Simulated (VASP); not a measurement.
# Te (Im-3m) in VASP: notebook

The runs below take Te through single point, with PBE.

All numbers are computed with VASP 6.6.1; they aren't measurements. Logs are shortened: lines on timing, memory, paths and dates and some standing lists are left out, and cuts for length are marked.

## (1) The cell of the first run

Symmetry: Im-3m, No. 229, cubic system. The conventional cell has a = 3.774 Å, b = 3.774 Å, c = 3.774 Å, α = 90.00°, β = 90.00°, γ = 90.00°. Te (site symmetry m-3m) has 14 Te at 3.27 to 3.77 Å within 4.3 Å.

## (2) Single point, PBE (volume scaled by 0.9405)

INCAR

```
SYSTEM = Te
  PREC = Accurate
  ENCUT = 520
  EDIFF = 1E-6
  ISMEAR = -1
  SIGMA = 0.05
  LREAL = .False.
  LASPH = .True.
  NELM = 60
  ALGO = Normal
  ISIF = 2
  LWAVE = .False.
  LCHARG = .False.
  GGA = PE
  NBANDS = 9
```

KPOINTS

```
Automatic mesh
0
Gamma
  14 14 14
  0 0 0
```

POSCAR

```
Te
1.0
   -1.8872151528      1.8872151528      1.8872151528
    1.8872151528     -1.8872151528      1.8872151528
    1.8872151528      1.8872151528     -1.8872151528
Te
1
Direct
    0.0000000000      0.0000000000      0.0000000000
```

Potentials or basis: VASP PAW PBE potentials, release 64 (Te).

Run with:

```
> cat potpaw_PBE.64/Te/POTCAR > POTCAR
> mpirun -np 1 vasp_std > vasp.out
```

OUTCAR:

```text
SYSTEM = Te
   PREC = Accurate
   ENCUT = 520
   EDIFF = 1E-6
   ISMEAR = -1
   LREAL = .False.
   LASPH = .True.
   NELM = 60
   ISIF = 2
   GGA = PE

 ion  position               nearest neighbor table
   1  0.000  0.000  0.000-

  LATTYP: Found a body centered cubic cell.
 ALAT       =     3.7744303056

  Lattice vectors:

 A1 = (  -1.8872151528,   1.8872151528,   1.8872151528)
 A2 = (   1.8872151528,  -1.8872151528,   1.8872151528)
 A3 = (   1.8872151528,   1.8872151528,  -1.8872151528)

Analysis of symmetry for initial positions (statically):
=====================================================================
 Subroutine PRICEL returns:
 Original cell was already a primitive cell.

 Routine SETGRP: Setting up the symmetry group for a
 body centered cubic supercell.

 Subroutine GETGRP returns: Found 48 space group operations
 (whereof 48 operations were pure point group operations)
 out of a pool of 48 trial point group operations.

The static configuration has the point symmetry O_h .

Analysis of symmetry for dynamics (positions and initial velocities):
=====================================================================
 Subroutine PRICEL returns:
 Original cell was already a primitive cell.

 Routine SETGRP: Setting up the symmetry group for a
 body centered cubic supercell.

 Subroutine GETGRP returns: Found 48 space group operations
 (whereof 48 operations were pure point group operations)
 out of a pool of 48 trial point group operations.

The dynamic configuration has the point symmetry O_h .

 Subroutine INISYM returns: Found 48 space group operations
 (whereof 48 operations are pure point group operations),
 and found     1 'primitive' translations

----------------------------------------------------------------------------------------

                                     Primitive cell

  volume of cell :      26.8859

  direct lattice vectors                    reciprocal lattice vectors
    -1.887215153  1.887215153  1.887215153     0.000000000  0.264940645  0.264940645
     1.887215153 -1.887215153  1.887215153     0.264940645  0.000000000  0.264940645
     1.887215153  1.887215153 -1.887215153     0.264940645  0.264940645  0.000000000

  length of vectors
     3.268752529  3.268752529  3.268752529     0.374682654  0.374682654  0.374682654

  position of ions in fractional coordinates (direct lattice)
     0.000000000  0.000000000  0.000000000

  ion indices of the primitive-cell ions
   primitive index   ion index
                 1           1

----------------------------------------------------------------------------------------

 KPOINTS: Automatic mesh

Automatic generation of k-mesh.
 Grid dimensions read from file:
 generate k-points for:   14   14   14

 Generating k-lattice:

  Cartesian coordinates                     Fractional coordinates (reciprocal lattice)
     0.000000000  0.018924332  0.018924332     0.071428571  0.000000000  0.000000000
     0.018924332  0.000000000  0.018924332     0.000000000  0.071428571  0.000000000
     0.018924332  0.018924332  0.000000000     0.000000000  0.000000000  0.071428571

  Length of vectors
     0.026763047  0.026763047  0.026763047

  Shift w.r.t. Gamma in fractional coordinates (k-lattice)
     0.000000000  0.000000000  0.000000000

 Subroutine IBZKPT returns following result:
 ===========================================

 Found    104 irreducible k-points:

 Following reciprocal coordinates:
            Coordinates               Weight
  0.000000  0.000000  0.000000      1.000000
  0.071429  0.000000  0.000000     12.000000
  0.142857  0.000000  0.000000     12.000000
  0.214286  0.000000  0.000000     12.000000
  0.285714  0.000000  0.000000     12.000000
  0.357143  0.000000  0.000000     12.000000
[... 16 lines left out ...]
  0.285714  0.285714  0.000000     24.000000
  0.357143  0.285714  0.000000     24.000000
 [... further k-points ...]
   k-points           NKPTS =    104   k-points in BZ     NKDIM =    104   number of bands    NBANDS=      9
   number of dos      NEDOS =    301   number of ions     NIONS =      1
   total plane-waves  NPLWV =  13824
   dimension x,y,z NGX =    24 NGY =   24 NGZ =   24
   dimension x,y,z NGXF=    48 NGYF=   48 NGZF=   48
   ions per type =               1
   NGX,Y,Z   is equivalent  to a cutoff of  12.21, 12.21, 12.21 a.u.
   NGXF,Y,Z  is equivalent  to a cutoff of  24.41, 24.41, 24.41 a.u.
 SYSTEM =  Te
   PREC   = accura    normal or accurate (medium, high low for compatibility)
   ISTART =      0    job   : 0-new  1-cont  2-samecut
   ICHARG =      2    charge: 1-file 2-atom 10-const
   ISPIN  =      1    spin polarized calculation?
   LNONCOLLINEAR =      F non collinear calculations
   LSORBIT =      F    spin-orbit coupling
   LASPH  =      T    aspherical Exc in radial PAW
   ENCUT  =  520.0 eV  38.22 Ry    6.18 a.u.   6.08  6.08  6.08*2*pi/ulx,y,z
   NELM   =     60;   NELMIN=  2; NELMDL= -5     # of ELM steps
   EDIFF  = 0.1E-05   stopping-criterion for ELM
   LREAL  =      F    real-space projection
   EDIFFG = 0.1E-04   stopping-criterion for IOM
   NSW    =      0    number of steps for IOM
   IBRION =     -1    ionic relax: 0-MD 1-quasi-New 2-CG
   NFREE  =      0    steps in history (QN), initial steepest desc. (CG)
   ISIF   =      2    stress and relaxation
   ISYM   =      2    0-nonsym 1-usesym 2-fastsym
   POTIM  = 0.5000    time-step for ionic-motion
   TEBEG  =    0.0;   TEEND  =   0.0 temperature during run
   PSTRESS=    0.0 pullay stress
   NELECT =       6.0000    total number of electrons
   NUPDOWN=      -1.0000    fix difference up-down
   EMIN   =  10.00;   EMAX   =-10.00  energy-range for DOS
   EFERMI =   0.00;   METHOD = LEGACY
   ISMEAR =    -1;   SIGMA  =   0.05  broadening in eV -4-tet -1-fermi 0-gaus
   EFERMI_NEDOS =   21; number of points for ismear=-14 and -15
   IALGO  =     38    algorithm
   IMIX   =      4    mixing-type and parameters
     AMIX     =   0.40;   BMIX     =  1.00
     AMIX_MAG =   1.60;   BMIX_MAG =  1.00
  volume/ion in A,a.u.               =      26.89       181.43
  Fermi-wavevector in a.u.,A,eV,Ry     =   0.993003  1.876503 13.416089  0.986055
  Thomas-Fermi vector in A             =   2.124854
   LORBIT       =      0    0 simple, 1 ext, 2 COOP (PROOUT), +10 PAW based schemes
   GGA     = PE    functional components
   LHFCALC =     F    Hartree Fock is set to
   AEXX    =    0.0000 exact exchange contribution
   IVDW    =     0    specifies the selected vdW correction
   LEPSILON=     F    determine dielectric tensor
   LRPA    =     F    only Hartree local field effects (RPA)
 non-spin polarized calculation
  energy-cutoff  :      520.00
  volume of cell :       26.89
 maximum number of plane-waves:       736
   NGX = 13   NGY = 13   NGZ = 13

 number of electron       5.9999999 magnetization

 Free energy of the ion-electron system (eV)
  ---------------------------------------------------
  ext. energy  EPLUGINS =         0.00000000
  ---------------------------------------------------
  free energy    TOTEN  =        -2.81893249 eV

  energy without entropy =       -2.81297873  energy(sigma->0) =       -2.81595561

 E-fermi :   8.6189     XC(G=0): -10.3345

 val. band max:        8.5865674591   @ k =   0.3571   0.0714   0.0000
 cond. band min:       8.6215338838   @ k =  -0.3571   0.5000   0.2143
 fundamental gap:      0.0349664247
 Fermi energy:         8.6188838431

 k-point     1 :       0.0000    0.0000    0.0000
  band No.  band energies     occupation
      1      -5.6717      2.00000
      2      11.9526      0.00000
      3      11.9526      0.00000
      4      11.9526      0.00000
      5      18.6629      0.00000
      6      18.6629      0.00000
      7      18.6629      0.00000
      8      19.1846      0.00000
      9      20.5440      0.00000

 k-point     2 :       0.0714    0.0000    0.0000
  band No.  band energies     occupation
      1      -5.5726      2.00000
      2      11.2407      0.00000
      3      11.6882      0.00000
      4      11.8972      0.00000
      5      18.1079      0.00000
      6      18.1245      0.00000
      7      19.0856      0.00000
      8      19.7061      0.00000
      9      19.9439      0.00000

 k-point     3 :       0.1429    0.0000    0.0000
  band No.  band energies     occupation
      1      -5.2776      2.00000
      2       9.6233      0.00000
      3      11.0616      0.00000
      4      11.7389      0.00000
      5      16.9828      0.00000
      6      17.2474      0.00000
      7      19.5636      0.00000
      8      19.8861      0.00000
      9      20.1862      0.00000

 k-point     4 :       0.2143    0.0000    0.0000
  band No.  band energies     occupation
      1      -4.7957      2.00000
      2       7.7275      2.00000
      3      10.3373      0.00000
      4      11.5057      0.00000
      5      15.9757      0.00000
      6      16.4837      0.00000
      7      19.5488      0.00000
      8      20.2643      0.00000
      9      21.6971      0.00000
[... 205 lines left out ...]
 k-point    22 :       0.3571    0.2143    0.0000
  band No.  band energies     occupation
      1      -2.0058      2.00000
      2       3.1522      2.00000
      3       5.9045      2.00000
      4       9.7593      0.00000
      5      15.8344      0.00000
      6      18.3202      0.00000
      7      20.4685      0.00000
      8      21.1778      0.00000
      9      25.3982      0.00000

 k-point    23 :       0.2857    0.2857    0.0000
  band No.  band energies     occupation
      1      -1.9725      2.00000
      2       3.6225      2.00000
      3       5.1529      2.00000
      4       9.6905      0.00000
      5      16.2282      0.00000
      6      18.2192      0.00000
      7      20.3961      0.00000
      8      22.3943      0.00000
      9      23.6701      0.00000

 k-point    24 :       0.3571    0.2857    0.0000
  band No.  band energies     occupation
      1      -1.7456      2.00000
      2       3.6065      2.00000
      3       4.6554      2.00000
      4       9.6209      0.00000
      5      16.3264      0.00000
      6      18.7253      0.00000
      7      19.6001      0.00000
      8      22.7912      0.00000
      9      24.8652      0.00000

 [... further k-points ...]

------------------------ aborting loop because EDIFF is reached ----------------------------------------

  FORCE on cell =-STRESS in cart. coord.  units (eV):
  Direction    XX          YY          ZZ          XY          YZ          ZX
  --------------------------------------------------------------------------------------
  -------------------------------------------------------------------------------------
  Total        0.6414503      0.6414503      0.6414503      0.0000000     -0.0000000     -0.0000000
  in kB       38.2251664     38.2251664     38.2251664      0.0000000     -0.0000000     -0.0000000
  external PRESSURE =      38.2251664 kB  Pullay stress =       0.0000000 kB

 VOLUME and BASIS-vectors are now :
 -----------------------------------------------------------------------------
  energy-cutoff  :      520.00
  volume of cell :       26.89
      direct lattice vectors                 reciprocal lattice vectors
    -1.887215153  1.887215153  1.887215153     0.000000000  0.264940645  0.264940645
     1.887215153 -1.887215153  1.887215153     0.264940645  0.000000000  0.264940645
     1.887215153  1.887215153 -1.887215153     0.264940645  0.264940645  0.000000000

 POSITION                                       TOTAL-FORCE (eV/Angst)
 -----------------------------------------------------------------------------------
      0.00000      0.00000      0.00000        -0.000000     -0.000000     -0.000000
 -----------------------------------------------------------------------------------
    total drift:                                0.000000      0.000000      0.000000

  FREE ENERGIE OF THE ION-ELECTRON SYSTEM (eV)
  ---------------------------------------------------
  free  energy   TOTEN  =        -2.8189324942 eV

  energy  without entropy=       -2.8129787286  energy(sigma->0) =       -2.81595561
```

Run time: 4.8 s. Hardware: 1 thread of Intel Xeon 6975P-C (Granite Rapids), shared host; peak memory 0.15 GiB.

What came out:

| Quantity | Value |
| --- | --- |
| Free energy | -2.8189 eV |
| Pressure | 3.8 GPa |
| Band gap on the k mesh | zero (band 3 reaches 11.95 eV, above the bottom of band 4 at 5.51 eV) |

Caveat: the cell differs from its parent crystal (volume scaled by 0.9405); spin-orbit coupling is left out, which moves the levels of the heavy elements.

## (3) Single point, PBE

This run uses another cell than the first one, of 28.59 Å³/atom, 1.063 times its volume.

INCAR

```
PREC = Accurate ; ENCUT = 520
EDIFF = 1E-6 ; ISMEAR = -1
SIGMA = 0.05 ; LREAL = F
LASPH = T ; NELM = 60
ALGO = Normal ; ISIF = 2
LWAVE = F ; LCHARG = F
GGA = PE ; NBANDS = 9
```

KPOINTS

```
Automatic mesh
0
Gamma
  14 14 14
```

POSCAR

```
Te
1.0
   -1.9262019357      1.9262019357      1.9262019357
    1.9262019357     -1.9262019357      1.9262019357
    1.9262019357      1.9262019357     -1.9262019357
Te
1
Direct
    0.0000000000      0.0000000000      0.0000000000
```

Potentials or basis: VASP PAW PBE potentials, release 64 (Te).

Run with:

```
> cat potpaw_PBE.64/Te/POTCAR > POTCAR
> mpirun -np 1 vasp_std > vasp.out
```

Wall time 9.5 s (1 thread of Intel Xeon 6975P-C (Granite Rapids), shared host); peak memory 0.17 GiB.

The run converged. Its results:

```
Free energy            : -2.8377 eV
Pressure               : -0.1 GPa
Band gap on the k mesh : zero (band 3 reaches 10.74 eV, above the bottom of band 4 at 4.86 eV)
```

Levels at points of the mesh, in eV from the Fermi level:
| k point | band 1 | band 2 | band 3 | band 4 | band 5 | band 6 |
| --- | --- | --- | --- | --- | --- | --- |
| (0.00, 0.00, 0.00) | -13.78 | 3.01 | 3.01 | 3.01 | 9.81 | 9.92 |
| (0.50, 0.00, 0.00) | -10.77 | -5.83 | 0.10 | 2.04 | 5.57 | 6.53 |
| (0.50, 0.50, 0.50) | -8.60 | -2.87 | -2.87 | -2.87 | 3.01 | 3.01 |

Caveat: spin-orbit coupling is left out, which moves the levels of the heavy elements.
